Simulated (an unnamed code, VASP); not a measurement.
## GaW2: VASP beside the unnamed code

File INCAR:

```
SYSTEM = GaW2
ALGO = Normal ; EDIFF = 1E-7
EDIFFG = -0.04 ; ENCUT = 600
GGA = PE ; IBRION = 2
ISIF = 3 ; ISMEAR = 0
LASPH = .True. ; LCHARG = .False.
LREAL = .False. ; LWAVE = .False.
NELM = 60 ; NSW = 90
PREC = Accurate ; SIGMA = 0.1
```

The input KPOINTS:

```
k-points
0
Gamma
  8 8 8
  0 0 0
```

POSCAR

```
GaW2
1.0
   -1.6956902769      1.6956902769      4.1597402104
    1.6956902769     -1.6956902769      4.1597402104
    1.6956902769      1.6956902769     -4.1597402104
Ga W
1 2
Direct
    0.0000000000      0.0000000000      0.0000000000
    0.6650000000      0.6650000000      0.0000000000
    0.3350000000      0.3350000000      0.0000000000
```

Input for the unnamed code:

```yaml
crystal:
  lattice:
    - [-1.6956902769, 1.6956902769, 4.1597402104]
    - [1.6956902769, -1.6956902769, 4.1597402104]
    - [1.6956902769, 1.6956902769, -4.1597402104]
  atoms:
    - { symbol: Ga, position: [0.0, 0.0, 0.0] }
    - { symbol: W, position: [0.665, 0.665, 0.0] }
    - { symbol: W, position: [0.335, 0.335, 0.0] }
basis:
  ecutwfc: 420
kpoints:
  mp_grid: { grid: [8, 8, 8] }
hamiltonian:
  xc: pbe
scf:
  occupations: { method: gaussian, width: 0.1 }
  lower_state_search: "off"
output:
  forces: true
  stress: true
  eigenvalues: true
relax:
  adjacent_minimum: "off"
  f_tol: 0.04
  max_steps: 70
  cell: { stress_tol: 0.4 }
```

Alike in both runs: task relaxation of cell and atoms; functional PBE; k mesh 8 × 8 × 8; occupations gaussian, width 0.1 eV; no spin polarisation.

```csv
,VASP,unnamed code
version,VASP 6.6.1,unnamed code
potentials or method,"VASP PAW PBE potentials, release 64 (Ga_d, W_sv)","scalar-relativistic, plane waves, PAW"
plane-wave cutoff (eV),600,420
valence electrons in the cell,41,41
```

|  | VASP | unnamed code | unnamed code less VASP |
| --- | --- | --- | --- |
| gap on the k mesh at the Fermi level, each at its own relaxed structure (eV) | none | none | - |
| relaxed volume (Å³/atom) | 15.78 | 15.75 | -0.026 |
| relaxed length of the cell vector where the two differ most in proportion (Å) | 4.938 | 4.932 | -0.0053 |

A gap of «none» marks a metal or a gap that the smearing closes.

Spin-orbit coupling is off throughout.

Run times:

- unnamed code: 33 s of wall time on 1 thread of an Arm Neoverse V1, started by `dft run input.yaml --threads 1 --pin off --max-ram 2560MiB --backend cpu --events-out ev --progress --plain --runs-dir out`.

Each time is that of a single run on a host shared with other jobs, which can slow it. The unnamed code's time covers its whole relaxation, of 6 steps. The unnamed code was a development build. These times show the scale of the cost.
